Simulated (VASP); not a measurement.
The system is Cu.

```
Cu
1.0
     0.00000    1.78500    1.78500
     1.78500    0.00000    1.78500
     1.78500    1.78500    0.00000
Cu
1
Direct
  0.00000 0.00000 0.00000
```

```yaml
Program: VASP 6.6.1
Task: relaxation of cell and atoms
Functional: revPBE
Dispersion: D3(BJ)
Potentials_or_basis: VASP PAW PBE potentials, release 64 (Cu)
Cutoff: 600 eV
k_mesh: 20 × 20 × 20
Occupations: gaussian, width 0.1 eV
Spin: no spin polarisation
```

At the start: pressure -4.9 GPa; volume 11.37 Å³/atom.

**Question.** Where does the relaxation end?

**Answer.** Over 3 steps the energy falls by 5.4 meV/atom and the volume is 11.04 Å³/atom (-3.0 %); space group Fm-3m (No. 225, to 0.1 Å) before and after.

Step by step:
| step | energy change (eV) | largest force (eV/Å) | pressure (GPa) | volume (Å³) |
| --- | --- | --- | --- | --- |
| 1 | 0.0000 | 0.0000 | -4.90 | 11.37 |
| 2 | -0.0027 | 0.0000 | 3.84 | 10.81 |
| 3 | -0.0054 | 0.0000 | 0.02 | 11.04 |

Final structure:
```cif
data_structure
_symmetry_space_group_name_H-M 'P 1'
_symmetry_Int_Tables_number 1
_cell_length_a 2.4991
_cell_length_b 2.4991
_cell_length_c 2.4991
_cell_angle_alpha 60.000
_cell_angle_beta 60.000
_cell_angle_gamma 60.000
_cell_volume 11.04
loop_
_atom_site_label
_atom_site_type_symbol
_atom_site_fract_x
_atom_site_fract_y
_atom_site_fract_z
_atom_site_occupancy
Cu1 Cu 0.00000 0.00000 0.00000 1
```

Caveat: the dispersion term is far too large for a dense solid, which distorts pressure and volume; the PAW data sets were made with another functional, which shifts forces and pressure a little.

The revPBE+D3(BJ) cell relaxation behind this took 98 s (wall time) on one MPI rank of Intel Xeon 8481C. The command was `mpirun -np 1 vasp_std > vasp.out`. The host was shared with other jobs.
